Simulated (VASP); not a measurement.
## AlAu2: relaxation of cell and atoms with PBE

The system is AlAu2.

```
CELL_PARAMETERS angstrom
3.96501 0.00000 0.00000
0.00000 3.96501 0.00000
0.00000 0.00000 6.04982
ATOMIC_POSITIONS crystal
Al 0.00000 0.50000 0.70000
Al 0.50000 0.00000 0.30000
Au 0.00000 0.00000 0.00000
Au 0.50000 0.50000 0.00000
Au 0.00000 0.50000 0.27000
Au 0.50000 0.00000 0.73000
```

```json
{
 "Program": "VASP 6.6.1",
 "Task": "relaxation of cell and atoms",
 "Functional": "PBE",
 "Potentials or basis": "VASP PAW PBE potentials, release 64 (Al, Au)",
 "Cutoff": "600 eV",
 "k mesh": "4 × 4 × 4",
 "Occupations": "gaussian, width 0.1 eV",
 "Spin": "no spin polarisation",
 "Dipole correction": "no",
 "Further INCAR settings": "ALGO = Fast; EDIFF = 1e-06; IBRION = 2; EDIFFG = -0.04; NSW = 90; ISIF = 3"
}
```

```yaml
Relaxed_volume: 18.09 Å³/atom
Relaxed_cell: a = 4.058 Å, b = 4.058 Å, c = 6.591 Å, α = 90.00°, β = 90.00°, γ = 90.00°
Space_group_after_relaxing_to_0.1_Å: P4/nmm (No. 129)
Energy_gained_by_relaxing: 480.5 meV/atom
Ionic_steps: 22
Pressure_after_relaxing: -0.1 GPa
Largest_force_after_relaxing: 0.032 eV/Å
Band_gap_on_the_k_mesh: zero (bands 25 and 26 overlap by 3.93 eV)
```

Forces in eV/Å, atoms in the order of the input:
```
Al   0.000  0.000 -0.023
Al   0.000  0.000  0.023
Au   0.000  0.000  0.000
Au   0.000  0.000  0.000
Au   0.000  0.000 -0.032
Au   0.000  0.000  0.032
```

The path:
```
step  energy change (eV)  largest force (eV/Å)  pressure (GPa)  volume (Å³)
   1              0.0000                5.5601           35.51        95.11
   2              0.0334                0.2639          -13.90       152.13
   3             -2.3855                1.1180           -4.13       116.82
   4             -2.4001                1.2556           -2.88       115.39
   5             -2.4022                1.3480           -2.05       114.49
   6             -2.5820                0.9634           -0.81       111.84
   7             -2.7049                0.6932            2.37       107.60
   8             -2.7982                0.5386           -0.16       108.91
   9             -2.8110                0.4524           -1.39       109.61
  10             -2.8354                0.2617            0.19       107.78
  11             -2.8373                0.1883            0.87       107.10
  12             -2.8493                0.1928            0.29       107.52
  13             -2.8575                0.2455           -0.51       108.22
  14             -2.8686                0.1709           -0.21       108.00
  15             -2.8792                0.0257            0.42       107.61
  16             -2.8796                0.0129            0.61       107.50
  17             -2.8815                0.0527           -0.16       108.34
  18             -2.8815                0.0479           -0.10       108.27
  19             -2.8822                0.0556           -0.04       108.28
  20             -2.8828                0.0657            0.08       108.29
  21             -2.8828                0.0680            0.12       108.30
  22             -2.8832                0.0322           -0.12       108.56
```

Final structure:
```yaml
crystal:
  lattice:
    - [4.05839, 0.00000, 0.00000]
    - [0.00000, 4.05839, 0.00000]
    - [0.00000, 0.00000, 6.59114]
  atoms:
    - { symbol: Al, position: [0.00000, 0.50000, 0.72119] }
    - { symbol: Al, position: [0.50000, 0.00000, 0.27881] }
    - { symbol: Au, position: [0.00000, 0.00000, 0.00000] }
    - { symbol: Au, position: [0.50000, 0.50000, 0.00000] }
    - { symbol: Au, position: [0.00000, 0.50000, 0.34390] }
    - { symbol: Au, position: [0.50000, 0.00000, 0.65610] }
```

Levels at points of the mesh, in eV from the Fermi level:
| k point | band 23 | band 24 | band 25 | band 26 | band 27 | band 28 |
| --- | --- | --- | --- | --- | --- | --- |
| (0.00, 0.00, 0.00) | -2.35 | -0.37 | -0.37 | 1.78 | 3.49 | 3.66 |
| (0.50, 0.00, 0.00) | -1.96 | -1.96 | -1.07 | -1.07 | 3.74 | 3.74 |
| (0.50, 0.50, 0.00) | -1.46 | -1.46 | -0.85 | -0.85 | -0.04 | -0.04 |
| (0.00, 0.00, 0.50) | -1.37 | 0.94 | 1.19 | 1.19 | 2.00 | 2.00 |
| (0.50, 0.00, 0.50) | -3.13 | -3.13 | 2.43 | 2.43 | 2.44 | 2.44 |
| (0.50, 0.50, 0.50) | -2.79 | -2.79 | -1.50 | -1.50 | -0.58 | -0.58 |

Wall time 18 min on 1 thread of AMD EPYC 7R43 64-Core Processor (Zen 3), on a shared host, peak memory 0.2 GiB.

Caveat: the k points lie up to 0.39 Å⁻¹ apart in the final cell, too coarse for converged energies and pressures of a metal; spin-orbit coupling is left out, which moves the levels of the heavy elements.
